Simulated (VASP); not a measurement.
# Fe (Im-3m) in VASP: notebook, part 2 of 3

VASP 6.6.1.

### Step 3. Single point, PBE

This run uses another cell than the first one, of 10.30 Å³/atom, 0.961 times its volume.

File INCAR:

```
PREC = Accurate ; ENCUT = 520
EDIFF = 1E-7 ; ISMEAR = -1
SIGMA = 0.06122561905347299 ; LREAL = F
LASPH = T ; NELM = 100
ALGO = Normal ; ISIF = 2
LWAVE = F ; LCHARG = F
GGA = PE ; NBANDS = 10
```

File KPOINTS:

```
regular mesh
0
Gamma
  55 55 55
```

File POSCAR:

```
Fe
1.0
   -1.3704831148      1.3704831148      1.3704831148
    1.3704831148     -1.3704831148      1.3704831148
    1.3704831148      1.3704831148     -1.3704831148
Fe
1
Direct
    0.0000000000      0.0000000000      0.0000000000
```

Potentials or basis: VASP PAW PBE potentials, release 64 (Fe).

On the command line:

```bash
$ cat potpaw_PBE.64/Fe/POTCAR > POTCAR
$ mpirun -np 1 vasp_std > vasp.out
```

OUTCAR:

```text
PREC = Accurate
   ENCUT = 520
   EDIFF = 1E-7
   ISMEAR = -1
   LREAL = F
   LASPH = T
   NELM = 100
   ISIF = 2
   GGA = PE

 ion  position               nearest neighbor table
   1  0.000  0.000  0.000-

  LATTYP: Found a body centered cubic cell.
 ALAT       =     2.7409662296

  Lattice vectors:

 A1 = (  -1.3704831148,   1.3704831148,   1.3704831148)
 A2 = (   1.3704831148,  -1.3704831148,   1.3704831148)
 A3 = (   1.3704831148,   1.3704831148,  -1.3704831148)

Analysis of symmetry for initial positions (statically):
=====================================================================
 Subroutine PRICEL returns:
 Original cell was already a primitive cell.

 Routine SETGRP: Setting up the symmetry group for a
 body centered cubic supercell.

 Subroutine GETGRP returns: Found 48 space group operations
 (whereof 48 operations were pure point group operations)
 out of a pool of 48 trial point group operations.

The static configuration has the point symmetry O_h .

Analysis of symmetry for dynamics (positions and initial velocities):
=====================================================================
 Subroutine PRICEL returns:
 Original cell was already a primitive cell.

 Routine SETGRP: Setting up the symmetry group for a
 body centered cubic supercell.

 Subroutine GETGRP returns: Found 48 space group operations
 (whereof 48 operations were pure point group operations)
 out of a pool of 48 trial point group operations.

The dynamic configuration has the point symmetry O_h .

 Subroutine INISYM returns: Found 48 space group operations
 (whereof 48 operations are pure point group operations),
 and found     1 'primitive' translations

----------------------------------------------------------------------------------------

                                     Primitive cell

  volume of cell :      10.2963

[... 103 lines left out ...]
   IALGO  =     38    algorithm
   IMIX   =      4    mixing-type and parameters
     AMIX     =   0.40;   BMIX     =  1.00
     AMIX_MAG =   1.60;   BMIX_MAG =  1.00
  volume/ion in A,a.u.               =      10.30        69.48
  Fermi-wavevector in a.u.,A,eV,Ry     =   1.505028  2.844090 30.818668  2.265108
  Thomas-Fermi vector in A             =   2.615930
   LORBIT       =      0    0 simple, 1 ext, 2 COOP (PROOUT), +10 PAW based schemes
   GGA     = PE    functional components
   LHFCALC =     F    Hartree Fock is set to
   AEXX    =    0.0000 exact exchange contribution
   IVDW    =     0    specifies the selected vdW correction
   LEPSILON=     F    determine dielectric tensor
   LRPA    =     F    only Hartree local field effects (RPA)
 non-spin polarized calculation
  energy-cutoff  :      520.00
  volume of cell :       10.30
 maximum number of plane-waves:       285
 NGX is ok and might be reduce to    18
   NGX =  9   NGY =  9   NGZ =  9

 number of electron       7.9999991 magnetization

 Free energy of the ion-electron system (eV)
  ---------------------------------------------------
  ext. energy  EPLUGINS =         0.00000000
  ---------------------------------------------------
  free energy    TOTEN  =        -7.78159665 eV

  energy without entropy =       -7.74190862  energy(sigma->0) =       -7.76175263

 E-fermi :   6.9442     XC(G=0): -13.7261

 val. band max:        6.9439611875   @ k =   0.2364   0.1455   0.1091
 cond. band min:       6.9442762454   @ k =   0.1455   0.1455   0.0182
 fundamental gap:      0.0003150579
 Fermi energy:         6.9442126341

 k-point     1 :       0.0000    0.0000    0.0000
  band No.  band energies     occupation
      1      -2.0597      2.00000
      2       5.1063      2.00000
      3       5.1063      2.00000
      4       5.1063      2.00000
      5       6.8933      1.39309
      6       6.8933      1.39308
      7      32.7913      0.00000
      8      32.7913      0.00000
      9      32.7913      0.00000
     10      38.7089      0.00000
[... 287 lines left out ...]
 k-point    24 :       0.4182    0.0000    0.0000
  band No.  band energies     occupation
      1       1.8874      2.00000
      2       3.8504      2.00000
      3       6.4879      1.99884
      4       6.9295      1.11940
      5       7.1261      0.09747
      6       8.0817      0.00000
      7      17.0851      0.00000
      8      26.4799      0.00000
      9      29.5181      0.00000
     10      32.1092      0.00000

 [... further k-points ...]
[... 5 lines left out ...]
  --------------------------------------------------------------------------------------
  -------------------------------------------------------------------------------------
  Total        0.3192550      0.3192550      0.3192550      0.0000000      0.0000000      0.0000000
  in kB       49.6783555     49.6783555     49.6783555      0.0000000      0.0000000      0.0000000
  external PRESSURE =      49.6783555 kB  Pullay stress =       0.0000000 kB

 VOLUME and BASIS-vectors are now :
 -----------------------------------------------------------------------------
  energy-cutoff  :      520.00
  volume of cell :       10.30
      direct lattice vectors                 reciprocal lattice vectors
    -1.370483115  1.370483115  1.370483115     0.000000000  0.364834849  0.364834849
     1.370483115 -1.370483115  1.370483115     0.364834849  0.000000000  0.364834849
     1.370483115  1.370483115 -1.370483115     0.364834849  0.364834849  0.000000000

 POSITION                                       TOTAL-FORCE (eV/Angst)
 -----------------------------------------------------------------------------------
      0.00000      0.00000      0.00000         0.000000     -0.000000      0.000000
 -----------------------------------------------------------------------------------
    total drift:                                0.000000     -0.000000      0.000000

  FREE ENERGIE OF THE ION-ELECTRON SYSTEM (eV)
  ---------------------------------------------------
  free  energy   TOTEN  =        -7.7815966476 eV

  energy  without entropy=       -7.7419086166  energy(sigma->0) =       -7.76175263
```

stdout:

```text
POSCAR found type information on POSCAR Fe
 POSCAR found :  1 types and       1 ions
 scaLAPACK will be used
 LDA part: xc-table for (Slater+PW92), standard interpolation
 POSCAR, INCAR and KPOINTS ok, starting setup
 FFT: planning ... GRIDC
 FFT: planning ... GRID_SOFT
 FFT: planning ... GRID
 WAVECAR not read
 entering main loop
```

Run time: 8.4 min. Hardware: 1 thread of Oxide Virtual Turin-like, shared host; peak memory 0.48 GiB.

Results:

```
Free energy            : -7.7816 eV
Pressure               : 5.0 GPa
Band gap on the k mesh : zero (band 4 reaches 8.00 eV, above the bottom of band 5 at 5.78 eV)
```

Levels at points of the mesh, in eV from the Fermi level:
| k point | band 1 | band 2 | band 3 | band 4 | band 5 | band 6 | band 7 | band 8 | band 9 |
| --- | --- | --- | --- | --- | --- | --- | --- | --- | --- |
| (0.00, 0.00, 0.00) | -9.00 | -1.84 | -1.84 | -1.84 | -0.05 | -0.05 | 25.85 | 25.85 | 25.85 |

Caveat: the run has no spin polarisation. Spin polarisation is off, so any magnetic state and its effect on volume and gap are missing.

### Step 4. Single point, PBE

This run uses another cell than the first one, of 10.51 Å³/atom, 0.980 times its volume.

File INCAR:

```
SYSTEM = Fe
PREC = Accurate
ENCUT = 520
EDIFF = 1E-6
ISMEAR = -1
SIGMA = 0.06122561905347299
LREAL = .False.
LASPH = .True.
NELM = 80
ALGO = Normal
ISIF = 2
LWAVE = .False.
LCHARG = .True.
GGA = PE
LELF = .True.
LVHAR = .True.
NBANDS = 10
```

File KPOINTS:

```
regular mesh
0
Gamma
  55 55 55
  0 0 0
```

File POSCAR:

```
Fe
1.0
   -1.3797434168      1.3797434168      1.3797434168
    1.3797434168     -1.3797434168      1.3797434168
    1.3797434168      1.3797434168     -1.3797434168
Fe
1
Direct
    0.0000000000      0.0000000000      0.0000000000
```

On the command line:

```bash
$ cat potpaw_PBE.64/Fe/POTCAR > POTCAR
$ mpirun -np 1 vasp_std > vasp.out
```

It took 3.5 min on 1 thread of Oxide Virtual Turin-like, shared host; peak memory 0.52 GiB.

The run converged. Its results:

- Free energy: -7.7844 eV
- Pressure: -0.6 GPa
- Band gap on the k mesh: zero (band 4 reaches 7.74 eV, above the bottom of band 5 at 5.58 eV)

Levels at points of the mesh, in eV from the Fermi level:
| k point | band 1 | band 2 | band 3 | band 4 | band 5 | band 6 | band 7 | band 8 |
| --- | --- | --- | --- | --- | --- | --- | --- | --- |
| (0.00, 0.00, 0.00) | -8.88 | -1.79 | -1.79 | -1.79 | -0.05 | -0.05 | 25.64 | 25.64 |

Caveat: the run has no spin polarisation.

### Step 5. Single point, PBE

File INCAR:

```
  PREC = Accurate
  ENCUT = 520
  EDIFF = 1E-7
  ISMEAR = -1
  SIGMA = 0.06122561905347299
  LREAL = F
  LASPH = T
  NELM = 60
  ALGO = Normal
  ISIF = 2
  LWAVE = F
  LCHARG = F
  GGA = PE
  NBANDS = 10
```

File KPOINTS:

```
regular mesh
0
Gamma
  55 55 55
```

File POSCAR:

```
Fe
1.0
   -1.3888810567      1.3888810567      1.3888810567
    1.3888810567     -1.3888810567      1.3888810567
    1.3888810567      1.3888810567     -1.3888810567
Fe
1
Direct
    0.0000000000      0.0000000000      0.0000000000
```

On the command line:

```bash
$ cat potpaw_PBE.64/Fe/POTCAR > POTCAR
$ mpirun -np 1 vasp_std > vasp.out
```

Run time: 4.4 min. Hardware: 1 thread of Oxide Virtual Turin-like, shared host; peak memory 0.53 GiB.

Results (log left out):

* Free energy: -7.7802 eV
* Pressure: -5.6 GPa
* Band gap on the k mesh: zero (band 4 reaches 7.49 eV, above the bottom of band 5 at 5.40 eV)

Levels at points of the mesh, in eV from the Fermi level:
| k point | band 1 | band 2 | band 3 | band 4 | band 5 | band 6 | band 7 | band 8 |
| --- | --- | --- | --- | --- | --- | --- | --- | --- |
| (0.00, 0.00, 0.00) | -8.76 | -1.74 | -1.74 | -1.74 | -0.04 | -0.04 | 25.45 | 25.45 |

Caveat: the run has no spin polarisation.

### Step 6. Single point, PBE

This run uses another cell than the first one, of 10.93 Å³/atom, 1.020 times its volume.

File INCAR:

```
SYSTEM = Fe
PREC     = Accurate       ! precision mode
ENCUT    = 520            ! plane-wave cutoff, eV
EDIFF    = 1E-7           ! SCF threshold, eV
ISMEAR   = -1             ! smearing method
SIGMA    = 0.06122561905347299 ! smearing width, eV
LREAL    = .False.        ! projectors in reciprocal space
LASPH    = .True.         ! aspherical terms in the spheres
NELM     = 60             ! most SCF steps
ALGO     = Normal         ! electronic algorithm
ISIF     = 2              ! what is computed and relaxed
LWAVE    = .False.        ! write WAVECAR
LCHARG   = .False.        ! write CHGCAR
GGA      = PE             ! functional
NBANDS   = 10             ! bands
```

File KPOINTS:

```
Automatic mesh
0
Gamma
  55 55 55
  0 0 0
```

File POSCAR:

```
Fe
1.0
   -1.3979000176      1.3979000176      1.3979000176
    1.3979000176     -1.3979000176      1.3979000176
    1.3979000176      1.3979000176     -1.3979000176
Fe
1
Direct
    0.0000000000      0.0000000000      0.0000000000
```

Potentials or basis: VASP PAW PBE potentials, release 64 (Fe).

On the command line:

```bash
$ cat potpaw_PBE.64/Fe/POTCAR > POTCAR
$ mpirun -np 1 vasp_std > vasp.out
```

OUTCAR:

```text
SYSTEM = Fe
   PREC = Accurate
   ENCUT = 520
   EDIFF = 1E-7
   ISMEAR = -1
   LREAL = .False.
   LASPH = .True.
   NELM = 60
   ISIF = 2
   GGA = PE

 ion  position               nearest neighbor table
   1  0.000  0.000  0.000-

  LATTYP: Found a body centered cubic cell.
 ALAT       =     2.7958000352

  Lattice vectors:

 A1 = (  -1.3979000176,   1.3979000176,   1.3979000176)
 A2 = (   1.3979000176,  -1.3979000176,   1.3979000176)
 A3 = (   1.3979000176,   1.3979000176,  -1.3979000176)

Analysis of symmetry for initial positions (statically):
=====================================================================
 Subroutine PRICEL returns:
 Original cell was already a primitive cell.

 Routine SETGRP: Setting up the symmetry group for a
 body centered cubic supercell.

 Subroutine GETGRP returns: Found 48 space group operations
 (whereof 48 operations were pure point group operations)
 out of a pool of 48 trial point group operations.

The static configuration has the point symmetry O_h .

Analysis of symmetry for dynamics (positions and initial velocities):
=====================================================================
[... 157 lines left out ...]

 val. band max:        6.2836710762   @ k =   0.4000   0.0909   0.0727
 cond. band min:       6.2837862118   @ k =   0.2364   0.1455   0.1091
 fundamental gap:      0.0001151356
 Fermi energy:         6.2837017908

 k-point     1 :       0.0000    0.0000    0.0000
  band No.  band energies     occupation
      1      -2.3647      2.00000
      2       4.5964      2.00000
      3       4.5964      2.00000
      4       4.5964      2.00000
      5       6.2422      1.32635
      6       6.2422      1.32634
      7      31.5341      0.00000
      8      31.5341      0.00000
      9      31.5341      0.00000
     10      37.0335      0.00000
[... 287 lines left out ...]
 k-point    24 :       0.4182    0.0000    0.0000
  band No.  band energies     occupation
      1       1.5714      2.00000
      2       3.4468      2.00000
      3       5.8566      1.99813
      4       6.2703      1.10897
      5       6.4498      0.12441
      6       7.3247      0.00000
      7      15.8340      0.00000
      8      25.2897      0.00000
      9      27.8329      0.00000
     10      30.5188      0.00000

 [... further k-points ...]
[... 5 lines left out ...]
  --------------------------------------------------------------------------------------
  -------------------------------------------------------------------------------------
  Total       -0.6836471     -0.6836471     -0.6836471     -0.0000000     -0.0000000     -0.0000000
  in kB     -100.2430419   -100.2430419   -100.2430419     -0.0000000     -0.0000000     -0.0000000
  external PRESSURE =    -100.2430419 kB  Pullay stress =       0.0000000 kB

 VOLUME and BASIS-vectors are now :
 -----------------------------------------------------------------------------
  energy-cutoff  :      520.00
  volume of cell :       10.93
      direct lattice vectors                 reciprocal lattice vectors
    -1.397900018  1.397900018  1.397900018     0.000000000  0.357679372  0.357679372
     1.397900018 -1.397900018  1.397900018     0.357679372  0.000000000  0.357679372
     1.397900018  1.397900018 -1.397900018     0.357679372  0.357679372  0.000000000

 POSITION                                       TOTAL-FORCE (eV/Angst)
 -----------------------------------------------------------------------------------
      0.00000      0.00000      0.00000        -0.000000     -0.000000      0.000000
 -----------------------------------------------------------------------------------
    total drift:                                0.000000     -0.000000      0.000000

  FREE ENERGIE OF THE ION-ELECTRON SYSTEM (eV)
  ---------------------------------------------------
  free  energy   TOTEN  =        -7.7699006977 eV

  energy  without entropy=       -7.7263713832  energy(sigma->0) =       -7.74813604
```

Run time: 5.3 min. Hardware: 1 thread of Oxide Virtual Turin-like, shared host; peak memory 0.53 GiB.

Results:

```yaml
Free_energy: -7.7699 eV
Pressure: -10.0 GPa
Band_gap_on_the_k_mesh: zero (band 4 reaches 7.25 eV, above the bottom of band 5 at 5.22 eV)
```

Levels at points of the mesh, in eV from the Fermi level:
| k point | band 1 | band 2 | band 3 | band 4 | band 5 | band 6 | band 7 | band 8 | band 9 |
| --- | --- | --- | --- | --- | --- | --- | --- | --- | --- |
| (0.00, 0.00, 0.00) | -8.65 | -1.69 | -1.69 | -1.69 | -0.04 | -0.04 | 25.25 | 25.25 | 25.25 |

Caveat: the run has no spin polarisation. Spin polarisation is off, so any magnetic state and its effect on volume and gap are missing.

(Continued in part 3 of 3.)
